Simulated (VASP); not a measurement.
Input of a VASP 6.6.1 run:

INCAR

```
PREC = Accurate ; ENCUT = 500
EDIFF = 1E-6 ; ISMEAR = -1
SIGMA = 0.1 ; LREAL = F
LASPH = T ; NELM = 120
ALGO = Normal ; ISIF = 2
LWAVE = F ; LCHARG = F
GGA = PE ; NBANDS = 22
GGA_COMPAT = F
```

The input KPOINTS:

```
Automatic mesh
0
Gamma
  7 7 4
```

POSCAR

```
Ti2Se
1.0
    3.3216066166      0.0000000000      0.0000000000
   -1.6608033083      2.8765957114      0.0000000000
    0.0000000000      0.0000000000      5.6158268942
Se Ti
1 2
Direct
    0.0000000000      0.0000000000      0.0000000000
    0.3333333333      0.6666666667      0.3144009441
    0.6666666667      0.3333333333      0.6855990559
```

Potentials or basis: VASP PAW PBE potentials, release 64 (Se, Ti_sv).

Launch:

```sh
$ cat potpaw_PBE.64/Se/POTCAR potpaw_PBE.64/Ti_sv/POTCAR > POTCAR
$ mpirun -np 1 vasp_std > vasp.out
```

(1) Predict the band gap on the k mesh.

(2) Estimate the pressure.

(3) Estimate the largest force.

Answers

(1) zero (bands 15 and 16 overlap by 0.17 eV).

(2) 0.0 GPa.

(3) 0.023 eV/Å.

The PBE single point behind this (3 atoms in its input) took 28 s on one MPI rank of Intel Xeon 8481C. The host was shared with other jobs.
